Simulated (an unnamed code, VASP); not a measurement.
# One calculation of AlGeS6, two programs

INCAR

```
PREC = Accurate ; ENCUT = 600
EDIFF = 1E-6 ; ISMEAR = 0
SIGMA = 0.1 ; LREAL = F
LASPH = T ; NELM = 100
ALGO = Normal ; ISIF = 3
LWAVE = F ; LCHARG = F
GGA = PE ; IBRION = 2
NSW = 90 ; EDIFFG = -0.04
```

KPOINTS

```
Automatic mesh
0
Gamma
  4 4 4
```

File POSCAR:

```
AlGeS6
1.0
    0.0000000000      4.4289884100      4.4289884100
    4.4289884100      0.0000000000      4.4289884100
    4.4289884100      4.4289884100      0.0000000000
Al Ge S
1 1 6
Direct
    0.5000000000      0.5000000000      0.5000000000
    0.0000000000      0.0000000000      0.0000000000
    0.5000000000      0.0000000000      0.0000000000
    0.0000000000      0.5000000000      0.5000000000
    0.0000000000      0.5000000000      0.0000000000
    0.5000000000      0.0000000000      0.5000000000
    0.0000000000      0.0000000000      0.5000000000
    0.5000000000      0.5000000000      0.0000000000
```

Input for the unnamed code:

```yaml
crystal:
  lattice:
    - [0.0, 4.42898841, 4.42898841]
    - [4.42898841, 0.0, 4.42898841]
    - [4.42898841, 4.42898841, 0.0]
  atoms:
    - { symbol: Al, position: [0.5, 0.5, 0.5] }
    - { symbol: Ge, position: [0.0, 0.0, 0.0] }
    - { symbol: S, position: [0.5, 0.0, 0.0] }
    - { symbol: S, position: [0.0, 0.5, 0.5] }
    - { symbol: S, position: [0.0, 0.5, 0.0] }
    - { symbol: S, position: [0.5, 0.0, 0.5] }
    - { symbol: S, position: [0.0, 0.0, 0.5] }
    - { symbol: S, position: [0.5, 0.5, 0.0] }
basis:
  ecutwfc: 420
kpoints:
  mp_grid: { grid: [4, 4, 4] }
hamiltonian:
  xc: pbe
scf:
  occupations: { method: gaussian, width: 0.1 }
  lower_state_search: "off"
output:
  forces: true
  stress: true
  eigenvalues: true
relax:
  adjacent_minimum: "off"
  f_tol: 0.04
  max_steps: 70
  cell: { stress_tol: 0.4 }
```

Change from the starting cell: species swapped into the MnCuPt6 type (Fm-3m, No. 225).

Alike in both runs: task relaxation of cell and atoms; functional PBE; k mesh 4 × 4 × 4; occupations gaussian, width 0.1 eV; no spin polarisation.

```csv
,VASP,unnamed code
version,VASP 6.6.1,unnamed code
potentials or method,"VASP PAW PBE potentials, release 64 (Al, Ge_d, S), cutoff 600 eV","scalar-relativistic, plane waves, PAW"
valence electrons in the cell,53,53
```

VASP gave:

| Item | Value |
| --- | --- |
| gap on the k mesh at the Fermi level, each at its own relaxed structure (eV) | none |
| relaxed volume (Å³/atom) | 16.93 |
| relaxed cell length with the largest relative difference (Å) | 5.764 |

Problem. Estimate the unnamed code's values.

Solution. gap on the k mesh at the Fermi level, each at its own relaxed structure (eV): none; relaxed volume (Å³/atom): 16.90; relaxed cell length with the largest relative difference (Å): 5.762.

A gap of «none» marks a metal or a gap that the smearing closes.

Noted on VASP's run: the volume moved by over 15 %.

Run times:

|  | unnamed code | VASP |
| --- | --- | --- |
| wall time | 17 s | not given |
| run on | 1 thread | 1 core |
| processor | Arm Neoverse V2 | Intel Xeon 8259CL |
| launch command | `dft run input.yaml --threads 1 --pin off --max-ram 2048MiB --backend cpu --events-out ev --progress --plain --runs-dir out` | `mpirun -np 1 vasp_std > vasp.out` |

Each time is that of a single run on a shared host, so it is rough. The unnamed code's time covers its whole relaxation, of 6 steps. The unnamed code was a development build.
